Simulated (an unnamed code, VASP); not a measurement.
**Ta: VASP beside the unnamed code**

INCAR

```
SYSTEM = Ta
ALGO = Normal ; EDIFF = 1E-6
ENCUT = 500 ; GGA = PS
GGA_COMPAT = .FALSE. ; ISIF = 2
ISMEAR = 0 ; LASPH = .TRUE.
LCHARG = .FALSE. ; LREAL = .FALSE.
LWAVE = .FALSE. ; NBANDS = 12
NELM = 120 ; PREC = Accurate
SIGMA = 0.1
```

File KPOINTS:

```
k-points
0
G
  9 9 9
  0 0 0
```

File POSCAR:

```
Ta
1.0
    1.5842917394      0.9146912623      2.0458420893
   -1.5842917394      0.9146912623      2.0458420893
    0.0000000000     -1.8293825244      2.0458420893
Ta
1
Direct
    0.0000000000      0.0000000000      0.0000000000
```

Input for the unnamed code:

```yaml
crystal:
  lattice:
    - [1.5842917394, 0.9146912623, 2.0458420893]
    - [-1.5842917394, 0.9146912623, 2.0458420893]
    - [0.0, -1.8293825244, 2.0458420893]
  atoms:
    - { symbol: Ta, position: [0.0, 0.0, 0.0] }
basis:
  ecutwfc: 420
kpoints:
  mp_grid: { grid: [9, 9, 9] }
hamiltonian:
  xc: pbesol
scf:
  occupations: { method: gaussian, width: 0.1 }
  lower_state_search: "off"
output:
  forces: true
  stress: true
  eigenvalues: true
```

Alike in both runs: task single point; functional PBEsol; k mesh 9 × 9 × 9; occupations gaussian, width 0.1 eV; no spin polarisation.

|  | VASP | unnamed code |
| --- | --- | --- |
| version | VASP 6.6.1 | unnamed code |
| potentials or method | VASP PAW PBE potentials, release 64 (Ta_pv), cutoff 500 eV | scalar-relativistic, plane waves, PAW |
| valence electrons in the cell | 11 | 13 |

The unnamed code gave:

* gap on the k mesh at the Fermi level (eV): none
* pressure (GPa): 5.6
* traceless stress, the component that is largest in VASP (GPa): 10.62

Which values does VASP return?

gap on the k mesh at the Fermi level (eV): none; pressure (GPa): 5.8; traceless stress, the component that is largest in VASP (GPa): 10.62.

VASP's potentials were made for PBE, not for PBEsol. A gap of «none» marks a metal or a gap that the smearing closes. The functional is the same, so the differences come from potentials, cutoffs and numerics. VASP's potentials hold 11 valence electrons a cell and the unnamed code's 13, so a difference there can come from the potentials and not from the codes.

Spin-orbit coupling is off throughout.
